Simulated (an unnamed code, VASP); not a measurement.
## MgS in VASP and in the unnamed code

```
Mg S
1.0
     0.00000    2.59500    2.59500
     2.59500    0.00000    2.59500
     2.59500    2.59500    0.00000
Mg S
1 1
Direct
  0.00000 0.00000 0.00000
  0.50000 0.50000 0.50000
```

Alike in both runs: task single point; functional LDA; k mesh 6 × 6 × 6; occupations gaussian, width 0.1 eV; no spin polarisation.

|  | VASP | unnamed code |
| --- | --- | --- |
| version | VASP 6.6.1 | unnamed code |
| potentials or method | VASP PAW LDA potentials, release 64 (Mg, S), cutoff 600 eV | scalar-relativistic, plane waves, PAW |
| valence electrons in the cell | 8 | 16 |

```tsv
	VASP	unnamed code	unnamed code less VASP
gap on the k mesh at the Fermi level (eV)	2.57	2.57	+0.003
least direct gap on the mesh (eV)	3.55	3.54	-0.011
pressure (GPa)	-3.3	-2.7	+0.57
```

LDA's correlation is that of Perdew and Zunger in VASP and of Perdew and Wang (1992) in the unnamed code. VASP's potentials hold 8 valence electrons a cell and the unnamed code's 16, so a difference there can come from the potentials and not from the codes.

Run times:

|  | VASP | unnamed code |
| --- | --- | --- |
| wall time | not given | 0.25 s |
| run on | 1 core | 4 threads |
| processor | AMD EPYC 9R45 (Zen 5) | Intel Xeon Platinum 8488C (Sapphire Rapids) |
| launch command | `mpirun -np 1 vasp_std > vasp.out` | `dft run input.yaml --threads 4 --pin off --max-ram 10240MiB --backend cpu --events-out ev --progress --plain --runs-dir out` |

Each time is that of a single run on a shared host, so it is rough. A time includes anything else that the run computed. The unnamed code was a development build. These times show the scale of the cost.
